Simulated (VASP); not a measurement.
# CdS (P6_3mc) in VASP: notebook

Aim: see how the results for CdS move with the level of theory and the settings. Levels: B3LYP, HSE06. Tasks: single point.

All numbers are computed with VASP 6.6.1; they aren't measurements. Logs are shortened: lines on timing, memory, paths and dates and some standing lists are left out, and cuts for length are marked.

## 1. The cell of the first run

The structure is hexagonal, space group P6_3mc (No. 186). Conventional cell: a = 4.150 Å, b = 4.150 Å, c = 6.737 Å, α = 90.00°, β = 90.00°, γ = 120.00°. Cd (site symmetry 3m) has 4 S at 2.53 to 2.54 Å within 3.3 Å. Within 3.3 Å of S (site symmetry 3m) lie 4 Cd at 2.53 to 2.54 Å.

## 2. Single point, B3LYP

Contents of POSCAR:

```
CdS
1.0
    4.1500000000      0.0000000000      0.0000000000
   -2.0750000000      3.5940054300      0.0000000000
    0.0000000000      0.0000000000      6.7370000000
Cd S
2 2
Direct
    0.3333333333      0.6666666667      0.0000000000
    0.6666666667      0.3333333333      0.5000000000
    0.3333333333      0.6666666667      0.3750000000
    0.6666666667      0.3333333333      0.8750000000
```

Contents of INCAR.step1:

```
  ALGO = Normal
  EDIFF = 1E-5
  ENCUT = 400
  GGA = PE
  GGA_COMPAT = F
  ISIF = 2
  ISMEAR = 0
  LASPH = T
  LREAL = F
  LWAVE = T
  NBANDS = 26
  NELM = 120
  PREC = Accurate
  SIGMA = 0.01
```

Contents of INCAR.step2:

```
  AEXX = 0.2
  AGGAC = 0.81
  AGGAX = 0.72
  ALDAC = 0.19
  ALGO = Normal
  EDIFF = 1E-6
  ENCUT = 400
  GGA = B3
  GGA_COMPAT = F
  ISIF = 2
  ISMEAR = 0
  ISTART = 1
  LASPH = T
  LCHARG = T
  LELF = T
  LHFCALC = T
  LREAL = F
  LVHAR = T
  LWAVE = F
  NBANDS = 26
  NELM = 120
  PREC = Accurate
  PRECFOCK = Normal
  SIGMA = 0.01
```

Contents of KPOINTS:

```
k-points
0
Gamma
  4 4 2
```

Potentials or basis: VASP PAW PBE potentials, release 64 (Cd, S).

Started as:

```sh
$ cat potpaw_PBE.64/Cd/POTCAR potpaw_PBE.64/S/POTCAR > POTCAR
$ cp INCAR.step1 INCAR
$ mpirun -np 1 vasp_std > vasp.out
$ cp INCAR.step2 INCAR
$ mpirun -np 1 vasp_std > vasp.out
```

OUTCAR:

```text
AEXX = 0.2
   EDIFF = 1E-6
   ENCUT = 400
   GGA = B3
   ISIF = 2
   ISMEAR = 0
   ISTART = 1
   LASPH = T
   LHFCALC = T
   LREAL = F
   NELM = 120
   PREC = Accurate
   PRECFOCK = Normal

 ion  position               nearest neighbor table
   1  0.333  0.667  0.000-   3 2.53   4 2.54   4 2.54   4 2.54
   2  0.667  0.333  0.500-   4 2.53   3 2.54   3 2.54   3 2.54
   3  0.333  0.667  0.375-   1 2.53   2 2.54   2 2.54   2 2.54
   4  0.667  0.333  0.875-   2 2.53   1 2.54   1 2.54   1 2.54

  LATTYP: Found a hexagonal cell.
 ALAT       =     4.1500000000
 C/A-ratio  =     1.6233734940

  Lattice vectors:

 A1 = (   4.1500000000,   0.0000000000,   0.0000000000)
 A2 = (  -2.0750000000,   3.5940054300,   0.0000000000)
 A3 = (   0.0000000000,   0.0000000000,   6.7370000000)

Analysis of symmetry for initial positions (statically):
=====================================================================
 Subroutine PRICEL returns:
 Original cell was already a primitive cell.

 Routine SETGRP: Setting up the symmetry group for a
 hexagonal supercell.

 Subroutine GETGRP returns: Found 12 space group operations
 (whereof  6 operations were pure point group operations)
 out of a pool of 24 trial point group operations.

The static configuration has the point symmetry C_3v.
 The point group associated with its full space group is C_6v.

Analysis of symmetry for dynamics (positions and initial velocities):
=====================================================================
 Subroutine PRICEL returns:
 Original cell was already a primitive cell.

 Routine SETGRP: Setting up the symmetry group for a
 hexagonal supercell.

 Subroutine GETGRP returns: Found 12 space group operations
 (whereof  6 operations were pure point group operations)
 out of a pool of 24 trial point group operations.

The dynamic configuration has the point symmetry C_3v.
 The point group associated with its full space group is C_6v.

 Subroutine INISYM returns: Found 12 space group operations
 (whereof  6 operations are pure point group operations),
 and found     1 'primitive' translations

----------------------------------------------------------------------------------------

                                     Primitive cell

  volume of cell :     100.4832

[... 80 lines left out ...]
   NFREE  =      0    steps in history (QN), initial steepest desc. (CG)
   ISIF   =      2    stress and relaxation
   ISYM   =      3    0-nonsym 1-usesym 2-fastsym
   POTIM  = 0.5000    time-step for ionic-motion
   TEBEG  =    0.0;   TEEND  =   0.0 temperature during run
   PSTRESS=    0.0 pullay stress
   NELECT =      36.0000    total number of electrons
   NUPDOWN=      -1.0000    fix difference up-down
   EMIN   =  10.00;   EMAX   =-10.00  energy-range for DOS
   EFERMI =   0.00;   METHOD = LEGACY
   ISMEAR =     0;   SIGMA  =   0.01  broadening in eV -4-tet -1-fermi 0-gaus
   EFERMI_NEDOS =   21; number of points for ismear=-14 and -15
   IALGO  =     38    algorithm
   IMIX   =      1    mixing-type and parameters
     AMIX     =   0.40;   BMIX     =  1.00
     AMIX_MAG =   1.60;   BMIX_MAG =  1.00
  volume/ion in A,a.u.               =      25.12       169.52
  Fermi-wavevector in a.u.,A,eV,Ry     =   1.162727  2.197236 18.394190  1.351935
  Thomas-Fermi vector in A             =   2.299285
   LORBIT       =      0    0 simple, 1 ext, 2 COOP (PROOUT), +10 PAW based schemes
   GGA     = B3    functional components
   LHFCALC =     T    Hartree Fock is set to
   PRECFOCK=normal    Normal, Fast or Accurate (Low or Medium for compatibility)
   ENCUT4O =  -1.0   cutoff for four orbital integrals eV
   NKREDX  =     1    reduce k-point grid by
   NKREDY  =     1    reduce k-point grid by
   NKREDZ  =     1    reduce k-point grid by
   AEXX    =    0.2000 exact exchange contribution
   HFSCREEN=    0.0000 screening length (either q_TF or 0.3 A-1)
   HFSCREENC=   0.0000 screening length for correlation (either q_TF or 0.3 A-1)
   ENCUTFOCK=  -1.0 apply spherical cutoff to Coloumb kernel
   IVDW    =     0    specifies the selected vdW correction
   LEPSILON=     F    determine dielectric tensor
   LRPA    =     F    only Hartree local field effects (RPA)
 non-spin polarized calculation
 Gauss-broadening in eV      SIGMA  =   0.01
  energy-cutoff  :      400.00
  volume of cell :      100.48
 maximum number of plane-waves:      1828
 NGX is ok and might be reduce to    28

 number of electron      36.0000026 magnetization

 Free energy of the ion-electron system (eV)
  ---------------------------------------------------
  ext. energy  EPLUGINS =         0.00000000
  ---------------------------------------------------
  free energy    TOTEN  =       -13.87791860 eV

  energy without entropy =      -13.87791860  energy(sigma->0) =      -13.87791860

 E-fermi :   0.6864     XC(G=0):  -7.2837

 val. band max:        0.5688616458   @ k =   0.0000   0.0000   0.0000
 cond. band min:       3.1119729975   @ k =   0.0000   0.0000   0.0000
 fundamental gap:      2.5431113517
 Fermi energy:         0.6863936495

 k-point     1 :       0.0000    0.0000    0.0000
  band No.  band energies     occupation
      1     -12.7119      2.00000
      2     -12.2707      2.00000
      3      -8.0981      2.00000
      4      -8.0762      2.00000
      5      -8.0762      2.00000
      6      -7.9908      2.00000
[... 221 lines left out ...]
     25      10.4527      0.00000
     26      10.4527      0.00000

------------------------ aborting loop because EDIFF is reached ----------------------------------------

  FORCE on cell =-STRESS in cart. coord.  units (eV):
  Direction    XX          YY          ZZ          XY          YZ          ZX
  --------------------------------------------------------------------------------------
  -------------------------------------------------------------------------------------
  Total        2.0405332      2.0405332      2.4062011      0.0000000      0.0000000      0.0000000
  in kB       32.5357537     32.5357537     38.3662312      0.0000000      0.0000000      0.0000000
  external PRESSURE =      34.4792462 kB  Pullay stress =       0.0000000 kB

 VOLUME and BASIS-vectors are now :
 -----------------------------------------------------------------------------
  energy-cutoff  :      400.00
  volume of cell :      100.48
      direct lattice vectors                 reciprocal lattice vectors
     4.150000000  0.000000000  0.000000000     0.240963855  0.139120547  0.000000000
    -2.075000000  3.594005430  0.000000000     0.000000000  0.278241093  0.000000000
     0.000000000  0.000000000  6.737000000     0.000000000  0.000000000  0.148434021

 POSITION                                       TOTAL-FORCE (eV/Angst)
 -----------------------------------------------------------------------------------
     -0.00000      2.39600      0.00000         0.000000     -0.000000     -0.058691
      2.07500      1.19800      3.36850        -0.000000      0.000000     -0.058691
     -0.00000      2.39600      2.52637         0.000000     -0.000000      0.058691
      2.07500      1.19800      5.89487        -0.000000      0.000000      0.058691
 -----------------------------------------------------------------------------------
    total drift:                                0.000000      0.000000     -0.000913

  FREE ENERGIE OF THE ION-ELECTRON SYSTEM (eV)
  ---------------------------------------------------
  free  energy   TOTEN  =       -13.8779186039 eV

  energy  without entropy=      -13.8779186039  energy(sigma->0) =      -13.87791860
```

OSZICAR.step1:

```text
N       E                     dE             d eps       ncg     rms          rms(c)
DAV:   1     0.212749033331E+03    0.21275E+03   -0.15163E+04   416   0.103E+03
DAV:   2    -0.218757528136E+01   -0.21494E+03   -0.20826E+03   472   0.293E+02
DAV:   3    -0.132184160565E+02   -0.11031E+02   -0.10972E+02   480   0.665E+01
DAV:   4    -0.133317749967E+02   -0.11336E+00   -0.11325E+00   502   0.646E+00
DAV:   5    -0.133334988050E+02   -0.17238E-02   -0.17238E-02   484   0.776E-01    0.112E+01
DAV:   6    -0.122527506303E+02    0.10807E+01   -0.19033E+00   538   0.141E+01    0.886E+00
DAV:   7    -0.122309102933E+02    0.21840E-01   -0.74260E-01   446   0.455E+00    0.399E+00
DAV:   8    -0.122276809220E+02    0.32294E-02   -0.88277E-02   446   0.293E+00    0.553E-01
DAV:   9    -0.122265135011E+02    0.11674E-02   -0.14486E-02   442   0.148E+00    0.162E-01
DAV:  10    -0.122267448352E+02   -0.23133E-03   -0.12469E-03   450   0.356E-01    0.121E-01
DAV:  11    -0.122269041857E+02   -0.15935E-03   -0.29078E-04   470   0.118E-01    0.866E-02
DAV:  12    -0.122268988319E+02    0.53538E-05   -0.15537E-04   426   0.975E-02    0.136E-02
DAV:  13    -0.122269027976E+02   -0.39657E-05   -0.19124E-05   400   0.269E-02
   1 F= -.12226903E+02 E0= -.12226903E+02  d E =-.490440E-38
```

It took 20 min on 1 thread of Oxide Virtual Turin-like, shared host; peak memory 0.16 GiB.

What came out:

```
Free energy            : -13.8779 eV
Pressure               : 3.4 GPa
Largest force          : 0.059 eV/Å
Band gap on the k mesh : 2.54 eV
```

Forces on the atoms (eV/Å):
```
Cd   0.000  0.000 -0.059
Cd   0.000  0.000 -0.059
S    0.000  0.000  0.059
S    0.000  0.000  0.059
```

Caveat: the k points lie up to 0.47 Å⁻¹ apart; the PAW data sets were made with another functional, which shifts forces and pressure a little.

## 3. Single point, HSE06

POSCAR is that of step 2.

Contents of INCAR.step1:

```
ALGO = Normal
EDIFF = 1E-5
ENCUT = 400
GGA = PE
GGA_COMPAT = F
ISIF = 2
ISMEAR = 0
LASPH = T
LCHARG = F
LREAL = F
LWAVE = T
NBANDS = 26
NELM = 120
PREC = Accurate
SIGMA = 0.01
```

Contents of INCAR.step2:

```
ALGO = Normal
EDIFF = 1E-6
ENCUT = 400
GGA = PE
GGA_COMPAT = F
HFSCREEN = 0.2079
ISIF = 2
ISMEAR = 0
ISTART = 1
LASPH = T
LCHARG = F
LHFCALC = T
LREAL = F
LWAVE = F
NBANDS = 26
NELM = 120
PREC = Accurate
PRECFOCK = Normal
SIGMA = 0.01
```

KPOINTS is that of step 2.

Potentials or basis: VASP PAW PBE potentials, release 64 (Cd, S).

Started as:

```sh
$ cat potpaw_PBE.64/Cd/POTCAR potpaw_PBE.64/S/POTCAR > POTCAR
$ cp INCAR.step1 INCAR
$ mpirun -np 1 vasp_std > vasp.out
$ cp INCAR.step2 INCAR
$ mpirun -np 1 vasp_std > vasp.out
```

It took 32 min on 1 thread of Oxide Virtual Turin-like, shared host; peak memory 0.27 GiB.

Results (log left out):

```yaml
Free_energy: -15.2115 eV
Pressure: 0.8 GPa
Largest_force: 0.063 eV/Å
Band_gap_on_the_k_mesh: 2.23 eV
```

Forces in eV/Å, atoms in the order of the input:
```
Cd   0.000  0.000 -0.063
Cd   0.000  0.000 -0.063
S    0.000  0.000  0.063
S    0.000  0.000  0.063
```

Stress tensor (GPa, compression positive):
```
0.68 0.00 0.00
0.00 0.68 0.00
0.00 0.00 1.06
```

Levels at points of the mesh, in eV from the valence-band top:
```
           k point  band 15  band 16  band 17  band 18  band 19  band 20  band 21  band 22
(0.00, 0.00, 0.00)    -0.82    -0.04     0.00     0.00     2.23     3.88     7.62     7.62
(0.50, 0.00, 0.00)    -2.80    -1.98    -1.36    -0.78     4.84     4.92     6.09     7.67
(0.00, 0.00, 0.50)    -0.42    -0.42    -0.42    -0.42     3.93     3.93     7.33     7.33
(0.50, 0.00, 0.50)    -1.41    -1.41    -1.40    -1.40     4.51     4.51     6.50     6.50
```

Caveat: the k points lie up to 0.47 Å⁻¹ apart; the PAW data sets were made with another functional, which shifts forces and pressure a little.
